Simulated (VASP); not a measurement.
# Pt3Br2 (P-3m1) in VASP: single point with PBE

Aim: the single point of Pt3Br2 with PBE.

All numbers are computed with VASP 6.6.1; they aren't measurements. Logs are shortened: lines on timing, memory, paths and dates and some standing lists are left out, and cuts for length are marked.

## (1) The cell of the first run

The structure is trigonal, space group P-3m1 (No. 164). Conventional cell: a = 4.239 Å, b = 4.239 Å, c = 6.595 Å, α = 90.00°, β = 90.00°, γ = 120.00°. Within 3.9 Å of Pt (site symmetry -3m) lie 6 Br at 2.93 Å and 6 Pt at 3.39 Å. Within 3.4 Å of Pt (site symmetry 3m) lie 4 Br at 2.55 to 2.64 Å and 6 Pt at 3.11 to 3.39 Å. Br (site symmetry 3m) has 7 Pt at 2.55 to 2.93 Å within 3.4 Å.

## (2) Single point, PBE, collinear spin

INCAR

```
SYSTEM = Pt3Br2
PREC = Accurate ; ENCUT = 500
EDIFF = 1E-6 ; ISMEAR = 0
SIGMA = 0.1 ; LREAL = .FALSE.
LASPH = .TRUE. ; NELM = 200
ALGO = Normal ; ISIF = 2
LWAVE = .FALSE. ; LCHARG = .FALSE.
ISPIN = 2 ; MAGMOM = 1 1 1 0 0
LORBIT = 11 ; LMAXMIX = 4
GGA = PE ; NBANDS = 34
GGA_COMPAT = .FALSE.
```

KPOINTS

```
regular mesh
0
G
  6 6 4
  0 0 0
```

POSCAR

```
Pt3Br2
1.0
    4.2385939341      0.0000000000      0.0000000000
   -2.1192969670      3.6707300232      0.0000000000
    0.0000000000      0.0000000000      6.5945636589
Pt Br
3 2
Direct
    0.0000000000      0.0000000000      0.0000000000
    0.3333333333      0.6666666667      0.6450000000
    0.6666666667      0.3333333333      0.3550000000
    0.3333333333      0.6666666667      0.2450000000
    0.6666666667      0.3333333333      0.7550000000
```

Potentials or basis: VASP PAW PBE potentials, release 64 (Pt, Br).

On the command line:

```sh
$ cat potpaw_PBE.64/Pt/POTCAR potpaw_PBE.64/Br/POTCAR > POTCAR
$ mpirun -np 1 vasp_std > vasp.out
```

OUTCAR:

```text
SYSTEM = Pt3Br2
   PREC = Accurate
   ENCUT = 500
   EDIFF = 1E-6
   ISMEAR = 0
   LREAL = .FALSE.
   LASPH = .TRUE.
   NELM = 200
   ISIF = 2
   ISPIN = 2
   LORBIT = 11
   GGA = PE

 ion  position               nearest neighbor table
   1  0.000  0.000  0.000-   4 2.93   5 2.93   4 2.93   5 2.93   5 2.93   4 2.93   2 3.39   3 3.39
                             2 3.39   3 3.39   2 3.39   3 3.39
   2  0.333  0.667  0.645-   5 2.55   5 2.55   5 2.55   4 2.64   3 3.11   3 3.11   3 3.11   1 3.39
                             1 3.39   1 3.39
   3  0.667  0.333  0.355-   4 2.55   4 2.55   4 2.55   5 2.64   2 3.11   2 3.11   2 3.11   1 3.39
                             1 3.39   1 3.39
   4  0.333  0.667  0.245-   3 2.55   3 2.55   3 2.55   2 2.64   1 2.93   1 2.93   1 2.93
   5  0.667  0.333  0.755-   2 2.55   2 2.55   2 2.55   3 2.64   1 2.93   1 2.93   1 2.93

  LATTYP: Found a hexagonal cell.
 ALAT       =     4.2385939341
 C/A-ratio  =     1.5558375635

  Lattice vectors:

 A1 = (   4.2385939341,   0.0000000000,   0.0000000000)
 A2 = (  -2.1192969670,   3.6707300232,   0.0000000000)
 A3 = (   0.0000000000,   0.0000000000,   6.5945636589)

Analysis of symmetry for initial positions (statically):
=====================================================================
 Subroutine PRICEL returns:
 Original cell was already a primitive cell.

 Routine SETGRP: Setting up the symmetry group for a
 hexagonal supercell.

 Subroutine GETGRP returns: Found 12 space group operations
 (whereof 12 operations were pure point group operations)
 out of a pool of 24 trial point group operations.

The static configuration has the point symmetry D_3d.

Analysis of symmetry for dynamics (positions and initial velocities):
=====================================================================
 Subroutine PRICEL returns:
 Original cell was already a primitive cell.

 Routine SETGRP: Setting up the symmetry group for a
 hexagonal supercell.

 Subroutine GETGRP returns: Found 12 space group operations
 (whereof 12 operations were pure point group operations)
 out of a pool of 24 trial point group operations.

The dynamic configuration has the point symmetry D_3d.

Analysis of structural, dynamic, and magnetic symmetry:
=====================================================================
 Subroutine PRICEL returns:
 Original cell was already a primitive cell.

[... 140 lines left out ...]
   IVDW    =     0    specifies the selected vdW correction
   LEPSILON=     F    determine dielectric tensor
   LRPA    =     F    only Hartree local field effects (RPA)
 spin polarized calculation
 Gauss-broadening in eV      SIGMA  =   0.10
  energy-cutoff  :      500.00
  volume of cell :      102.60
 maximum number of plane-waves:      2647
 NGX is ok and might be reduce to    32

 number of electron      43.9999994 magnetization       0.9329075

 number of electron      43.9999994 magnetization      -0.0039579

 Free energy of the ion-electron system (eV)
  ---------------------------------------------------
  ext. energy  EPLUGINS =         0.00000000
  ---------------------------------------------------
  free energy    TOTEN  =       -16.29350996 eV

  energy without entropy =      -16.25129795  energy(sigma->0) =      -16.27240396

 E-fermi :   6.5683     XC(G=0): -11.0071

 val. band max:        6.5458921859   @ k =   0.1667   0.0000   0.0000
 cond. band min:       6.5701458237   @ k =   0.5000   0.0000   0.0000
 fundamental gap:      0.0242536378
 Fermi energy:         6.5682819404

 spin component 1

 k-point     1 :       0.0000    0.0000    0.0000
  band No.  band energies     occupation
      1     -11.0379      1.00000
      2     -10.6319      1.00000
      3      -0.6782      1.00000
      4       0.1487      1.00000
      5       0.1487      1.00000
      6       0.2179      1.00000
[... 877 lines left out ...]
     33      15.4493      0.00000
     34      17.0992      0.00000
 Fermi energy:         6.5682819404

 spin component 2

 k-point     1 :       0.0000    0.0000    0.0000
  band No.  band energies     occupation
      1     -11.0383      1.00000
      2     -10.6323      1.00000
      3      -0.6785      1.00000
      4       0.1484      1.00000
      5       0.1484      1.00000
      6       0.2175      1.00000
[... 877 lines left out ...]
     33      15.4490      0.00000
     34      17.0989      0.00000

------------------------ aborting loop because EDIFF is reached ----------------------------------------

  FORCE on cell =-STRESS in cart. coord.  units (eV):
  Direction    XX          YY          ZZ          XY          YZ          ZX
  --------------------------------------------------------------------------------------
  -------------------------------------------------------------------------------------
  Total        2.3774561      2.3774561     -0.2890078      0.0000000      0.0000000     -0.0000000
  in kB       37.1246835     37.1246835     -4.5129422      0.0000000      0.0000000     -0.0000000
  external PRESSURE =      23.2454749 kB  Pullay stress =       0.0000000 kB

 VOLUME and BASIS-vectors are now :
 -----------------------------------------------------------------------------
  energy-cutoff  :      500.00
  volume of cell :      102.60
      direct lattice vectors                 reciprocal lattice vectors
     4.238593934  0.000000000  0.000000000     0.235927295  0.136212687  0.000000000
    -2.119296967  3.670730023  0.000000000     0.000000000  0.272425374  0.000000000
     0.000000000  0.000000000  6.594563659     0.000000000  0.000000000  0.151640056

 POSITION                                       TOTAL-FORCE (eV/Angst)
 -----------------------------------------------------------------------------------
      0.00000      0.00000      0.00000        -0.000000      0.000000      0.000000
     -0.00000      2.44715      4.25349         0.000000      0.000000     -0.074211
      2.11930      1.22358      2.34107         0.000000     -0.000000      0.074211
     -0.00000      2.44715      1.61567         0.000000     -0.000000     -1.518115
      2.11930      1.22358      4.97890        -0.000000      0.000000      1.518115
 -----------------------------------------------------------------------------------
    total drift:                               -0.000000      0.000000      0.000000

  FREE ENERGIE OF THE ION-ELECTRON SYSTEM (eV)
  ---------------------------------------------------
  free  energy   TOTEN  =       -16.2935099618 eV

  energy  without entropy=      -16.2512979531  energy(sigma->0) =      -16.27240396

 total charge

# of ion       s       p       d       tot
------------------------------------------
    1        0.437   0.180   8.283   8.900
    2        0.499   0.360   8.294   9.154
    3        0.499   0.360   8.294   9.154
    4        1.651   2.963   0.139   4.753
    5        1.651   2.963   0.139   4.753
--------------------------------------------------
tot          4.738   6.826  25.149  36.713

 magnetization (x)

# of ion       s       p       d       tot
------------------------------------------
    1        0.000  -0.000  -0.000  -0.000
    2       -0.000  -0.000  -0.001  -0.001
    3       -0.000  -0.000  -0.001  -0.001
    4       -0.000  -0.000   0.000  -0.000
    5       -0.000  -0.000   0.000  -0.000
--------------------------------------------------
tot         -0.000  -0.001  -0.002  -0.003
```

It took 3.3 min on 1 thread of Intel Xeon 8481C, shared host; peak memory 0.31 GiB.

What came out:

```yaml
Free_energy: -16.2935 eV
Pressure: 2.3 GPa
Largest_force: 1.518 eV/Å
Band_gap_on_the_k_mesh: zero (filled and empty bands overlap)
Net_moment: 0.00 μB per cell
Valence_electrons_inside_the_program's_atomic_spheres: Pt 8.90, 9.15 (each value once); Br 4.75
```

Forces in eV/Å, atoms in the order of the input:
```
Pt   0.000  0.000  0.000
Pt   0.000  0.000 -0.074
Pt   0.000  0.000  0.074
Br   0.000  0.000 -1.518
Br   0.000  0.000  1.518
```

Caveat: spin-orbit coupling is left out, which moves the levels of the heavy elements; forces of over 1 eV/Å act on the atoms, so gaps and moduli don't describe the material at rest.

The gap in the log of VASP goes by the Fermi energy; the results here count the filled bands.